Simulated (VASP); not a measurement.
# PtSe2 (P-3m1) in VASP: single point with PBE

Aim: the single point of PtSe2 with PBE.

Everything below comes from runs of VASP 6.6.1. Logs are shortened: lines on timing, memory, paths and dates and some standing lists are left out, and cuts for length are marked.

### 1 The cell of the first run

Symmetry: P-3m1, No. 164, trigonal system. The conventional cell has a = 3.724 Å, b = 3.724 Å, c = 5.062 Å, α = 90.00°, β = 90.00°, γ = 120.00°. Within 3.3 Å of Pt (site symmetry -3m) lie 6 Se at 2.49 Å. Within 3.4 Å of Se (site symmetry 3m) lie 3 Pt at 2.49 Å and 6 Se at 3.32 Å.

### 2 Single point, PBE

Input file INCAR:

```
  ALGO = Normal
  EDIFF = 1E-6
  ENCUT = 500
  GGA = PE
  GGA_COMPAT = False
  ISIF = 2
  ISMEAR = 0
  LASPH = True
  LCHARG = True
  LELF = True
  LREAL = False
  LVHAR = True
  LWAVE = False
  NBANDS = 18
  NELM = 120
  PREC = Accurate
  SIGMA = 0.05
```

Input file KPOINTS:

```
k-points
0
Gamma
  12 12 8
```

Input file POSCAR:

```
PtSe2
1.0
    3.7240000000      0.0000000000      0.0000000000
   -1.8620000000      3.2250786000      0.0000000000
    0.0000000000      0.0000000000      5.0620000000
Pt Se
1 2
Direct
    0.0000000000      0.0000000000      0.0000000000
    0.3333333300      0.6666666700      0.2500000000
    0.6666666700      0.3333333300      0.7500000000
```

Potentials or basis: VASP PAW PBE potentials, release 64 (Pt, Se).

Command:

```
cat potpaw_PBE.64/Pt/POTCAR potpaw_PBE.64/Se/POTCAR > POTCAR
mpirun -np 1 vasp_std > vasp.out
```

OUTCAR:

```text
EDIFF = 1E-6
   ENCUT = 500
   GGA = PE
   ISIF = 2
   ISMEAR = 0
   LASPH = True
   LREAL = False
   NELM = 120
   PREC = Accurate

 ion  position               nearest neighbor table
   1  0.000  0.000  0.000-   2 2.49   3 2.49   2 2.49   3 2.49   3 2.49   2 2.49
   2  0.333  0.667  0.250-   1 2.49   1 2.49   1 2.49
   3  0.667  0.333  0.750-   1 2.49   1 2.49   1 2.49

  LATTYP: Found a hexagonal cell.
 ALAT       =     3.7240000000
 C/A-ratio  =     1.3592910849

  Lattice vectors:

 A1 = (   3.7240000000,   0.0000000000,   0.0000000000)
 A2 = (  -1.8620000000,   3.2250786000,   0.0000000000)
 A3 = (   0.0000000000,   0.0000000000,   5.0620000000)

Analysis of symmetry for initial positions (statically):
=====================================================================
 Subroutine PRICEL returns:
 Original cell was already a primitive cell.

 Routine SETGRP: Setting up the symmetry group for a
 hexagonal supercell.

 Subroutine GETGRP returns: Found 12 space group operations
 (whereof 12 operations were pure point group operations)
 out of a pool of 24 trial point group operations.

The static configuration has the point symmetry D_3d.

Analysis of symmetry for dynamics (positions and initial velocities):
=====================================================================
 Subroutine PRICEL returns:
 Original cell was already a primitive cell.

 Routine SETGRP: Setting up the symmetry group for a
 hexagonal supercell.

 Subroutine GETGRP returns: Found 12 space group operations
 (whereof 12 operations were pure point group operations)
 out of a pool of 24 trial point group operations.

The dynamic configuration has the point symmetry D_3d.

 Subroutine INISYM returns: Found 12 space group operations
 (whereof 12 operations are pure point group operations),
 and found     1 'primitive' translations

----------------------------------------------------------------------------------------

                                     Primitive cell

  volume of cell :      60.7956

  direct lattice vectors                    reciprocal lattice vectors
     3.724000000  0.000000000  0.000000000     0.268528464  0.155034981  0.000000000
    -1.862000000  3.225078600  0.000000000     0.000000000  0.310069962  0.000000000
     0.000000000  0.000000000  5.062000000     0.000000000  0.000000000  0.197550375

  length of vectors
     3.724000000  3.723999997  5.062000000     0.310069962  0.310069962  0.197550375

  position of ions in fractional coordinates (direct lattice)
     0.000000000  0.000000000  0.000000000
     0.333333330  0.666666670  0.250000000
     0.666666670  0.333333330  0.750000000

  ion indices of the primitive-cell ions
   primitive index   ion index
                 1           1
                 2           2
                 3           3

----------------------------------------------------------------------------------------

 KPOINTS: k-points

Automatic generation of k-mesh.
 Grid dimensions read from file:
 generate k-points for:   12   12    8

 Generating k-lattice:

  Cartesian coordinates                     Fractional coordinates (reciprocal lattice)
     0.022377372  0.012919582  0.000000000     0.083333333  0.000000000  0.000000000
     0.000000000  0.025839164  0.000000000     0.000000000  0.083333333  0.000000000
     0.000000000  0.000000000  0.024693797     0.000000000  0.000000000  0.125000000

  Length of vectors
     0.025839164  0.025839164  0.024693797

  Shift w.r.t. Gamma in fractional coordinates (k-lattice)
     0.000000000  0.000000000  0.000000000

 Subroutine IBZKPT returns following result:
 ===========================================

 Found    131 irreducible k-points:

 Following reciprocal coordinates:
            Coordinates               Weight
  0.000000  0.000000  0.000000      1.000000
  0.083333  0.000000  0.000000      6.000000
  0.166667  0.000000  0.000000      6.000000
  0.250000 -0.000000  0.000000      6.000000
  0.333333 -0.000000  0.000000      6.000000
  0.416667  0.000000  0.000000      6.000000
[... 16 lines left out ...]
  0.166667  0.000000  0.125000      6.000000
  0.000000  0.166667  0.125000      6.000000
 [... further k-points ...]
   k-points           NKPTS =    131   k-points in BZ     NKDIM =    131   number of bands    NBANDS=     18
   number of dos      NEDOS =    301   number of ions     NIONS =      3
   total plane-waves  NPLWV =  31360
   dimension x,y,z NGX =    28 NGY =   28 NGZ =   40
   dimension x,y,z NGXF=    56 NGYF=   56 NGZF=   80
   ions per type =               1   2
   NGX,Y,Z   is equivalent  to a cutoff of  12.50, 12.50, 13.14 a.u.
   NGXF,Y,Z  is equivalent  to a cutoff of  25.00, 25.00, 26.27 a.u.
 SYSTEM =  unknown system
   PREC   = accura    normal or accurate (medium, high low for compatibility)
   ISTART =      0    job   : 0-new  1-cont  2-samecut
   ICHARG =      2    charge: 1-file 2-atom 10-const
   ISPIN  =      1    spin polarized calculation?
   LNONCOLLINEAR =      F non collinear calculations
   LSORBIT =      F    spin-orbit coupling
   LASPH  =      T    aspherical Exc in radial PAW
   ENCUT  =  500.0 eV  36.75 Ry    6.06 a.u.   6.79  6.79  9.23*2*pi/ulx,y,z
   NELM   =    120;   NELMIN=  2; NELMDL= -5     # of ELM steps
   EDIFF  = 0.1E-05   stopping-criterion for ELM
   LREAL  =      F    real-space projection
   EDIFFG = 0.1E-04   stopping-criterion for IOM
   NSW    =      0    number of steps for IOM
   IBRION =     -1    ionic relax: 0-MD 1-quasi-New 2-CG
   NFREE  =      0    steps in history (QN), initial steepest desc. (CG)
   ISIF   =      2    stress and relaxation
   ISYM   =      2    0-nonsym 1-usesym 2-fastsym
   POTIM  = 0.5000    time-step for ionic-motion
   TEBEG  =    0.0;   TEEND  =   0.0 temperature during run
   PSTRESS=    0.0 pullay stress
   NELECT =      22.0000    total number of electrons
   NUPDOWN=      -1.0000    fix difference up-down
   EMIN   =  10.00;   EMAX   =-10.00  energy-range for DOS
   EFERMI =   0.00;   METHOD = LEGACY
   ISMEAR =     0;   SIGMA  =   0.05  broadening in eV -4-tet -1-fermi 0-gaus
   EFERMI_NEDOS =   21; number of points for ismear=-14 and -15
   IALGO  =     38    algorithm
   IMIX   =      4    mixing-type and parameters
     AMIX     =   0.40;   BMIX     =  1.00
     AMIX_MAG =   1.60;   BMIX_MAG =  1.00
  volume/ion in A,a.u.               =      20.27       136.76
  Fermi-wavevector in a.u.,A,eV,Ry     =   1.166608  2.204570 18.517184  1.360975
  Thomas-Fermi vector in A             =   2.303119
   LORBIT       =      0    0 simple, 1 ext, 2 COOP (PROOUT), +10 PAW based schemes
   GGA     = PE    functional components
   LHFCALC =     F    Hartree Fock is set to
   AEXX    =    0.0000 exact exchange contribution
   IVDW    =     0    specifies the selected vdW correction
   LEPSILON=     F    determine dielectric tensor
   LRPA    =     F    only Hartree local field effects (RPA)
 non-spin polarized calculation
 Gauss-broadening in eV      SIGMA  =   0.05
  energy-cutoff  :      500.00
  volume of cell :       60.80
 maximum number of plane-waves:      1560
   NGX = 13   NGY = 13   NGZ = 19

 number of electron      21.9999999 magnetization

 Free energy of the ion-electron system (eV)
  ---------------------------------------------------
  ext. energy  EPLUGINS =         0.00000000
  ---------------------------------------------------
  free energy    TOTEN  =       -14.18546266 eV

  energy without entropy =      -14.18446522  energy(sigma->0) =      -14.18496394

 E-fermi :   6.5751     XC(G=0): -10.6327

 val. band max:        6.5718055870   @ k =   0.0000   0.1667   0.1250
 cond. band min:       6.5914255857   @ k =   0.0000   0.3333   0.2500
 fundamental gap:      0.0196199987
 Fermi energy:         6.5750722087

 k-point     1 :       0.0000    0.0000    0.0000
  band No.  band energies     occupation
      1      -9.1788      2.00000
      2      -6.3548      2.00000
      3      -0.6638      2.00000
      4       0.0423      2.00000
      5       0.0423      2.00000
      6       2.5015      2.00000
[... 10 lines left out ...]
     17      13.8145      0.00000
     18      18.3487      0.00000

 k-point     2 :       0.0833    0.0000    0.0000
  band No.  band energies     occupation
      1      -9.1003      2.00000
      2      -6.3904      2.00000
      3      -0.5709      2.00000
      4       0.0932      2.00000
      5       0.0987      2.00000
      6       2.3986      2.00000
[... 10 lines left out ...]
     17      14.0747      0.00000
     18      17.1084      0.00000

 k-point     3 :       0.1667    0.0000    0.0000
  band No.  band energies     occupation
      1      -8.8729      2.00000
      2      -6.4893      2.00000
      3      -0.3073      2.00000
      4       0.2343      2.00000
      5       0.2669      2.00000
      6       2.0117      2.00000
[... 10 lines left out ...]
     17      14.6919      0.00000
     18      15.6453      0.00000

 k-point     4 :       0.2500   -0.0000    0.0000
  band No.  band energies     occupation
      1      -8.5220      2.00000
      2      -6.6330      2.00000
      3       0.0396      2.00000
      4       0.4254      2.00000
      5       0.5482      2.00000
      6       1.3086      2.00000
[... 375 lines left out ...]
      4       0.0868      2.00000
      5       0.1642      2.00000
      6       2.3746      2.00000
[... 10 lines left out ...]
     17      14.2693      0.00000
     18      16.3749      0.00000

 k-point    23 :       0.1667    0.0000    0.1250
  band No.  band energies     occupation
      1      -8.8140      2.00000
      2      -6.6137      2.00000
      3      -0.2140      2.00000
      4       0.2671      2.00000
      5       0.3235      2.00000
      6       2.0645      2.00000
[... 10 lines left out ...]
     17      14.2204      0.00000
     18      15.2549      0.00000

 k-point    24 :       0.0000    0.1667    0.1250
  band No.  band energies     occupation
      1      -8.8212      2.00000
      2      -6.5910      2.00000
      3      -0.3498      2.00000
      4       0.2108      2.00000
      5       0.4650      2.00000
      6       1.9178      2.00000
[... 10 lines left out ...]
     17      15.1306      0.00000
     18      15.1530      0.00000

 [... further k-points ...]

------------------------ aborting loop because EDIFF is reached ----------------------------------------

  FORCE on cell =-STRESS in cart. coord.  units (eV):
  Direction    XX          YY          ZZ          XY          YZ          ZX
  --------------------------------------------------------------------------------------
  -------------------------------------------------------------------------------------
  Total        3.0216217      3.0216217      2.2810879      0.0000000      0.0000000      0.0000000
  in kB       79.6303379     79.6303377     60.1146723      0.0000000      0.0000000      0.0000000
  external PRESSURE =      73.1251160 kB  Pullay stress =       0.0000000 kB

 VOLUME and BASIS-vectors are now :
 -----------------------------------------------------------------------------
  energy-cutoff  :      500.00
  volume of cell :       60.80
      direct lattice vectors                 reciprocal lattice vectors
     3.724000000  0.000000000  0.000000000     0.268528464  0.155034981  0.000000000
    -1.862000000  3.225078600  0.000000000     0.000000000  0.310069962  0.000000000
     0.000000000  0.000000000  5.062000000     0.000000000  0.000000000  0.197550375

 POSITION                                       TOTAL-FORCE (eV/Angst)
 -----------------------------------------------------------------------------------
      0.00000      0.00000      0.00000         0.000000      0.000000      0.000000
     -0.00000      2.15005      1.26550        -0.000000     -0.000000      0.563237
      1.86200      1.07503      3.79650         0.000000      0.000000     -0.563237
 -----------------------------------------------------------------------------------
    total drift:                                0.000000      0.000000      0.000000

  FREE ENERGIE OF THE ION-ELECTRON SYSTEM (eV)
  ---------------------------------------------------
  free  energy   TOTEN  =       -14.1854626601 eV

  energy  without entropy=      -14.1844652198  energy(sigma->0) =      -14.18496394
```

Run time: 79 s. Hardware: 1 thread of Intel Xeon (Emerald Rapids), shared host; peak memory 0.28 GiB.

Results:

```
Free energy            : -14.1855 eV
Pressure               : 7.3 GPa
Largest force          : 0.563 eV/Å
Band gap on the k mesh : zero (bands 11 and 12 overlap by 0.38 eV)
```

Forces on the atoms (eV/Å):
```
Pt   0.000  0.000  0.000
Se   0.000  0.000  0.563
Se   0.000  0.000 -0.563
```

Caveat: the cell stands under pressure; spin-orbit coupling is left out, which moves the levels of the heavy elements.
